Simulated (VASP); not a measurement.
Here is a VASP 6.6.1 calculation.

INCAR

```
SYSTEM = ReW
  PREC = Accurate
  ENCUT = 520
  EDIFF = 1E-6
  ISMEAR = 0
  SIGMA = 0.1
  LREAL = .False.
  LASPH = .True.
  NELM = 100
  ALGO = Normal
  ISIF = 2
  LWAVE = .False.
  LCHARG = .True.
  GGA = PE
  LELF = .True.
  LVHAR = .True.
  NBANDS = 18
```

Contents of KPOINTS:

```
regular mesh
0
Gamma
  18 18 18
  0 0 0
```

The input POSCAR:

```
ReW
1.0
    3.1468226920      0.0000000000      0.0000000000
    0.0000000000      3.1468226920      0.0000000000
    0.0000000000      0.0000000000      3.1468226920
Re W
1 1
Direct
    0.5000000000      0.5000000000      0.5000000000
    0.0000000000      0.0000000000      0.0000000000
```

Potentials or basis: VASP PAW PBE potentials, release 64 (Re, W_sv).

Run with:

```bash
$ cat potpaw_PBE.64/Re/POTCAR potpaw_PBE.64/W_sv/POTCAR > POTCAR
$ mpirun -np 1 vasp_std > vasp.out
```

(1) Estimate the pressure.

(2) Estimate the band gap on the k mesh.

Results:

(1) 0.3 GPa.

(2) zero (an odd number of electrons rules out a gap without spin polarisation).

Caveat: spin-orbit coupling is left out, which moves the levels of the heavy elements.

Cost: the PBE single point behind this (2 atoms in its input) needed 2.1 min (wall time) on one MPI rank of Intel Xeon 8259CL. The host was shared, so the time is rough.
